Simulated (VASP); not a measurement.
Here is a VASP 6.6.1 calculation.

File INCAR:

```
SYSTEM = CuCl
PREC     = Accurate       ! precision mode
ENCUT    = 600            ! plane-wave cutoff, eV
EDIFF    = 1E-6           ! SCF threshold, eV
ISMEAR   = 0              ! smearing method
SIGMA    = 0.01           ! smearing width, eV
LREAL    = .FALSE.        ! projectors in reciprocal space
LASPH    = .TRUE.         ! aspherical terms in the spheres
NELM     = 120            ! most SCF steps
ALGO     = Normal         ! electronic algorithm
ISIF     = 2              ! what is computed and relaxed
LWAVE    = .FALSE.        ! write WAVECAR
LCHARG   = .FALSE.        ! write CHGCAR
GGA      = PE             ! functional
NBANDS   = 16             ! bands
GGA_COMPAT= .FALSE.
```

File KPOINTS:

```
Automatic mesh
0
G
  4 4 4
  0 0 0
```

File POSCAR:

```
CuCl
1.0
    0.0000000000      2.6252907700      2.6252907700
    2.6252907700      0.0000000000      2.6252907700
    2.6252907700      2.6252907700      0.0000000000
Cu Cl
1 1
Direct
    0.0000000000      0.0000000000      0.0000000000
    0.2500000000      0.2500000000      0.2500000000
```

Potentials or basis: VASP PAW PBE potentials, release 64 (Cu, Cl).

The run is started by

```console
$ cat potpaw_PBE.64/Cu/POTCAR potpaw_PBE.64/Cl/POTCAR > POTCAR
$ mpirun -np 1 vasp_std > vasp.out
```

Task: Predict the pressure.

Result: 6.5 GPa.

Task: Predict the band gap on the k mesh.

Result: 0.73 eV, direct.

Caveat: the k points lie up to 0.52 Å⁻¹ apart. Expect the measured gap to be larger: semilocal functionals such as PBE lack the derivative discontinuity.

Timing: the PBE single point behind this (2 atoms in its input) took 6.2 s on one MPI rank of AMD EPYC 7R13 (Zen 3). The host was shared with other jobs.
